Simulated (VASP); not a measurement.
# HfZr2Te6 (P-31m) in VASP: single point with PBE

Aim: the single point of HfZr2Te6 with PBE.

All numbers are computed with VASP 6.6.1; they aren't measurements. Logs are shortened: lines on timing, memory, paths and dates and some standing lists are left out, and cuts for length are marked.

### Step 1. The cell of the first run

It takes space group P-31m (No. 162, trigonal). Conventional cell: a = 6.894 Å, b = 6.894 Å, c = 7.113 Å, α = 90.00°, β = 90.00°, γ = 120.00°. Within 3.8 Å of Zr (site symmetry 32) lie 6 Te at 2.92 Å. Within 3.8 Å of Hf (site symmetry -3m) lie 6 Te at 2.90 Å. Te (site symmetry m) has 1 Hf at 2.90 Å and 2 Zr at 2.92 Å within 3.8 Å.

### Step 2. Single point, PBE

INCAR reads:

```
SYSTEM = HfZr2Te6
PREC = Accurate
ENCUT = 520
EDIFF = 1E-7
ISMEAR = 0
SIGMA = 0.1
LREAL = .FALSE.
LASPH = .TRUE.
NELM = 60
ALGO = Normal
ISIF = 2
LWAVE = .FALSE.
LCHARG = .FALSE.
GGA = PE
NBANDS = 45
```

KPOINTS reads:

```
regular mesh
0
G
  6 6 6
  0 0 0
```

POSCAR reads:

```
HfZr2Te6
1.0
    6.8944168783      0.0000000000      0.0000000000
   -3.4472084392      5.9707401609      0.0000000000
    0.0000000000      0.0000000000      7.1133819515
Zr Hf Te
2 1 6
Direct
    0.3333333333      0.6666666667      0.0000000000
    0.6666666667      0.3333333333      0.0000000000
    0.0000000000      0.0000000000      0.0000000000
    0.6687414251      0.0000000000      0.7489535159
    0.3312585749      0.3312585749      0.7489535159
    0.0000000000      0.6687414251      0.7489535159
    0.3312585749      0.0000000000      0.2510464841
    0.0000000000      0.3312585749      0.2510464841
    0.6687414251      0.6687414251      0.2510464841
```

Potentials or basis: VASP PAW PBE potentials, release 64 (Zr_sv, Hf_pv, Te).

Run with:

```bash
$ cat potpaw_PBE.64/Zr_sv/POTCAR potpaw_PBE.64/Hf_pv/POTCAR potpaw_PBE.64/Te/POTCAR > POTCAR
$ mpirun -np 1 vasp_std > vasp.out
```

OUTCAR:

```text
SYSTEM = HfZr2Te6
   PREC = Accurate
   ENCUT = 520
   EDIFF = 1E-7
   ISMEAR = 0
   LREAL = .FALSE.
   LASPH = .TRUE.
   NELM = 60
   ISIF = 2
   GGA = PE

 ion  position               nearest neighbor table
   1  0.333  0.667  0.000-   6 2.92   7 2.92   4 2.92   8 2.92   9 2.92   5 2.92
   2  0.667  0.333  0.000-   8 2.92   4 2.92   7 2.92   6 2.92   5 2.92   9 2.92
   3  0.000  0.000  0.000-   5 2.90   9 2.90   7 2.90   4 2.90   8 2.90   6 2.90
   4  0.669  0.000  0.749-   3 2.90   2 2.92   1 2.92
   5  0.331  0.331  0.749-   3 2.90   2 2.92   1 2.92
   6  0.000  0.669  0.749-   3 2.90   1 2.92   2 2.92
   7  0.331  0.000  0.251-   3 2.90   1 2.92   2 2.92
   8  0.000  0.331  0.251-   3 2.90   2 2.92   1 2.92
   9  0.669  0.669  0.251-   3 2.90   1 2.92   2 2.92

  LATTYP: Found a hexagonal cell.
 ALAT       =     6.8944168783
 C/A-ratio  =     1.0317597669

  Lattice vectors:

 A1 = (   6.8944168783,   0.0000000000,   0.0000000000)
 A2 = (  -3.4472084392,   5.9707401609,   0.0000000000)
 A3 = (   0.0000000000,   0.0000000000,   7.1133819515)

Analysis of symmetry for initial positions (statically):
=====================================================================
 Subroutine PRICEL returns:
 Original cell was already a primitive cell.

 Routine SETGRP: Setting up the symmetry group for a
 hexagonal supercell.

 Subroutine GETGRP returns: Found 12 space group operations
 (whereof 12 operations were pure point group operations)
 out of a pool of 24 trial point group operations.

The static configuration has the point symmetry D_3d.

Analysis of symmetry for dynamics (positions and initial velocities):
=====================================================================
 Subroutine PRICEL returns:
 Original cell was already a primitive cell.

 Routine SETGRP: Setting up the symmetry group for a
 hexagonal supercell.

 Subroutine GETGRP returns: Found 12 space group operations
 (whereof 12 operations were pure point group operations)
 out of a pool of 24 trial point group operations.

The dynamic configuration has the point symmetry D_3d.

 Subroutine INISYM returns: Found 12 space group operations
 (whereof 12 operations are pure point group operations),
 and found     1 'primitive' translations

----------------------------------------------------------------------------------------

                                     Primitive cell

  volume of cell :     292.8207

  direct lattice vectors                    reciprocal lattice vectors
     6.894416878  0.000000000  0.000000000     0.145044899  0.083741712  0.000000000
    -3.447208439  5.970740161  0.000000000     0.000000000  0.167483423  0.000000000
     0.000000000  0.000000000  7.113381952     0.000000000  0.000000000  0.140580108

  length of vectors
     6.894416878  6.894416878  7.113381952     0.167483423  0.167483423  0.140580108

  position of ions in fractional coordinates (direct lattice)
     0.333333333  0.666666667  0.000000000
     0.666666667  0.333333333  0.000000000
     0.000000000  0.000000000  0.000000000
     0.668741425  0.000000000  0.748953516
     0.331258575  0.331258575  0.748953516
     0.000000000  0.668741425  0.748953516
     0.331258575  0.000000000  0.251046484
     0.000000000  0.331258575  0.251046484
     0.668741425  0.668741425  0.251046484

  ion indices of the primitive-cell ions
   primitive index   ion index
                 1           1
                 2           2
                 3           3
                 4           4
                 5           5
                 6           6
                 7           7
                 8           8
                 9           9

----------------------------------------------------------------------------------------

 KPOINTS: regular mesh

Automatic generation of k-mesh.
 Grid dimensions read from file:
 generate k-points for:    6    6    6

 Generating k-lattice:

  Cartesian coordinates                     Fractional coordinates (reciprocal lattice)
     0.024174150  0.013956952  0.000000000     0.166666667  0.000000000  0.000000000
     0.000000000  0.027913904  0.000000000     0.000000000  0.166666667  0.000000000
     0.000000000  0.000000000  0.023430018     0.000000000  0.000000000  0.166666667

  Length of vectors
     0.027913904  0.027913904  0.023430018

  Shift w.r.t. Gamma in fractional coordinates (k-lattice)
     0.000000000  0.000000000  0.000000000

 Subroutine IBZKPT returns following result:
 ===========================================

 Found     34 irreducible k-points:

 Following reciprocal coordinates:
            Coordinates               Weight
  0.000000  0.000000  0.000000      1.000000
  0.166667  0.000000  0.000000      6.000000
  0.333333  0.000000  0.000000      6.000000
  0.500000  0.000000  0.000000      3.000000
  0.166667  0.166667  0.000000      6.000000
  0.333333  0.166667  0.000000     12.000000
[... 16 lines left out ...]
 -0.166667  0.333333  0.333333      6.000000
  0.333333  0.166667  0.333333     12.000000
 [... further k-points ...]
   k-points           NKPTS =     34   k-points in BZ     NKDIM =     34   number of bands    NBANDS=     45
   number of dos      NEDOS =    301   number of ions     NIONS =      9
   total plane-waves  NPLWV = 157464
   dimension x,y,z NGX =    54 NGY =   54 NGZ =   54
   dimension x,y,z NGXF=   108 NGYF=  108 NGZF=  108
   ions per type =               2   1   6
   NGX,Y,Z   is equivalent  to a cutoff of  13.02, 13.02, 12.62 a.u.
   NGXF,Y,Z  is equivalent  to a cutoff of  26.04, 26.04, 25.24 a.u.
 SYSTEM =  HfZr2Te6
   PREC   = accura    normal or accurate (medium, high low for compatibility)
   ISTART =      0    job   : 0-new  1-cont  2-samecut
   ICHARG =      2    charge: 1-file 2-atom 10-const
   ISPIN  =      1    spin polarized calculation?
   LNONCOLLINEAR =      F non collinear calculations
   LSORBIT =      F    spin-orbit coupling
   LASPH  =      T    aspherical Exc in radial PAW
   ENCUT  =  520.0 eV  38.22 Ry    6.18 a.u.  12.82 12.82 13.23*2*pi/ulx,y,z
   NELM   =     60;   NELMIN=  2; NELMDL= -5     # of ELM steps
   EDIFF  = 0.1E-06   stopping-criterion for ELM
   LREAL  =      F    real-space projection
   EDIFFG = 0.1E-05   stopping-criterion for IOM
   NSW    =      0    number of steps for IOM
   IBRION =     -1    ionic relax: 0-MD 1-quasi-New 2-CG
   NFREE  =      0    steps in history (QN), initial steepest desc. (CG)
   ISIF   =      2    stress and relaxation
   ISYM   =      2    0-nonsym 1-usesym 2-fastsym
   POTIM  = 0.5000    time-step for ionic-motion
   TEBEG  =    0.0;   TEEND  =   0.0 temperature during run
   PSTRESS=    0.0 pullay stress
   NELECT =      70.0000    total number of electrons
   NUPDOWN=      -1.0000    fix difference up-down
   EMIN   =  10.00;   EMAX   =-10.00  energy-range for DOS
   EFERMI =   0.00;   METHOD = LEGACY
   ISMEAR =     0;   SIGMA  =   0.10  broadening in eV -4-tet -1-fermi 0-gaus
   EFERMI_NEDOS =   21; number of points for ismear=-14 and -15
   IALGO  =     38    algorithm
   IMIX   =      4    mixing-type and parameters
     AMIX     =   0.40;   BMIX     =  1.00
     AMIX_MAG =   1.60;   BMIX_MAG =  1.00
  volume/ion in A,a.u.               =      32.54       219.56
  Fermi-wavevector in a.u.,A,eV,Ry     =   1.016031  1.920020 14.045549  1.032319
  Thomas-Fermi vector in A             =   2.149351
   LORBIT       =      0    0 simple, 1 ext, 2 COOP (PROOUT), +10 PAW based schemes
   GGA     = PE    functional components
   LHFCALC =     F    Hartree Fock is set to
   AEXX    =    0.0000 exact exchange contribution
   IVDW    =     0    specifies the selected vdW correction
   LEPSILON=     F    determine dielectric tensor
   LRPA    =     F    only Hartree local field effects (RPA)
 non-spin polarized calculation
 Gauss-broadening in eV      SIGMA  =   0.10
  energy-cutoff  :      520.00
  volume of cell :      292.82
 maximum number of plane-waves:      7932
 NGX is ok and might be reduce to    54
   NGX = 25   NGY = 25   NGZ = 27

 number of electron      69.9999999 magnetization

 Free energy of the ion-electron system (eV)
  ---------------------------------------------------
  ext. energy  EPLUGINS =         0.00000000
  ---------------------------------------------------
  free energy    TOTEN  =       -53.65724051 eV

  energy without entropy =      -53.64808490  energy(sigma->0) =      -53.65266270

 E-fermi :   5.3263     XC(G=0):  -9.1487

 val. band max:        5.3160450846   @ k =  -0.3333  -0.3333   0.3333
 cond. band min:       5.3774091581   @ k =   0.3333   0.3333   0.5000
 fundamental gap:      0.0613640735
 Fermi energy:         5.3262569728

 k-point     1 :       0.0000    0.0000    0.0000
  band No.  band energies     occupation
      1     -44.3637      2.00000
      2     -44.3593      2.00000
      3     -26.2244      2.00000
      4     -26.2244      2.00000
      5     -26.1742      2.00000
      6     -22.4089      2.00000
[... 37 lines left out ...]
     44       7.5957      0.00000
     45       8.4140      0.00000

 k-point     2 :       0.1667    0.0000    0.0000
  band No.  band energies     occupation
      1     -44.3635      2.00000
      2     -44.3595      2.00000
      3     -26.2244      2.00000
      4     -26.2244      2.00000
      5     -26.1742      2.00000
      6     -22.4100      2.00000
[... 37 lines left out ...]
     44       7.6127      0.00000
     45       8.2566      0.00000

 k-point     3 :       0.3333    0.0000    0.0000
  band No.  band energies     occupation
      1     -44.3628      2.00000
      2     -44.3602      2.00000
      3     -26.2244      2.00000
      4     -26.2243      2.00000
      5     -26.1742      2.00000
      6     -22.4119      2.00000
[... 997 lines left out ...]
     44       7.6818      0.00000
     45       8.3281      0.00000

 k-point    24 :       0.3333    0.1667    0.3333
  band No.  band energies     occupation
      1     -44.3622      2.00000
      2     -44.3608      2.00000
      3     -26.2244      2.00000
      4     -26.2243      2.00000
      5     -26.1742      2.00000
      6     -22.4139      2.00000
[... 37 lines left out ...]
     44       7.6877      0.00000
     45       8.5413      0.00000

 [... further k-points ...]

------------------------ aborting loop because EDIFF is reached ----------------------------------------

  FORCE on cell =-STRESS in cart. coord.  units (eV):
  Direction    XX          YY          ZZ          XY          YZ          ZX
  --------------------------------------------------------------------------------------
  -------------------------------------------------------------------------------------
  Total       -0.0558863     -0.0558863     -0.0148819      0.0000000      0.0000000     -0.0000000
  in kB       -0.3057835     -0.3057835     -0.0814268      0.0000000      0.0000000     -0.0000000
  external PRESSURE =      -0.2309979 kB  Pullay stress =       0.0000000 kB

 VOLUME and BASIS-vectors are now :
 -----------------------------------------------------------------------------
  energy-cutoff  :      520.00
  volume of cell :      292.82
      direct lattice vectors                 reciprocal lattice vectors
     6.894416878  0.000000000  0.000000000     0.145044899  0.083741712  0.000000000
    -3.447208439  5.970740161  0.000000000     0.000000000  0.167483423  0.000000000
     0.000000000  0.000000000  7.113381952     0.000000000  0.000000000  0.140580108

 POSITION                                       TOTAL-FORCE (eV/Angst)
 -----------------------------------------------------------------------------------
     -0.00000      3.98049      0.00000         0.000000     -0.000000     -0.000000
      3.44721      1.99025      0.00000         0.000000     -0.000000      0.000000
      0.00000      0.00000      0.00000         0.000000     -0.000000      0.000000
      4.61058      0.00000      5.32759         0.019240     -0.000000     -0.006282
      1.14192      1.97786      5.32759        -0.009620     -0.016662     -0.006282
     -2.30529      3.99288      5.32759        -0.009620      0.016662     -0.006282
      2.28383      0.00000      1.78579        -0.019240     -0.000000      0.006282
     -1.14192      1.97786      1.78579         0.009620     -0.016662      0.006282
      2.30529      3.99288      1.78579         0.009620      0.016662      0.006282
 -----------------------------------------------------------------------------------
    total drift:                               -0.000000      0.000000     -0.000000

  FREE ENERGIE OF THE ION-ELECTRON SYSTEM (eV)
  ---------------------------------------------------
  free  energy   TOTEN  =       -53.6572405081 eV

  energy  without entropy=      -53.6480848972  energy(sigma->0) =      -53.65266270
```

Run time: 14 min. Hardware: 1 thread of Intel Xeon Platinum 8488C (Sapphire Rapids), shared host; peak memory 0.67 GiB.

Results:

```
Free energy            : -53.6572 eV
Pressure               : 0.0 GPa
Largest force          : 0.020 eV/Å
Band gap on the k mesh : zero (bands 35 and 36 overlap by 0.59 eV)
```

Forces in eV/Å, atoms in the order of the input:
```
Zr   0.000  0.000  0.000
Zr   0.000  0.000  0.000
Hf   0.000  0.000  0.000
Te   0.019  0.000 -0.006
Te  -0.010 -0.017 -0.006
Te  -0.010  0.017 -0.006
Te  -0.019  0.000  0.006
Te   0.010 -0.017  0.006
Te   0.010  0.017  0.006
```

Caveat: spin-orbit coupling is left out, which moves the levels of the heavy elements; this functional lacks dispersion, which binds the layers, so the pressure and a relaxed spacing across them are unreliable.
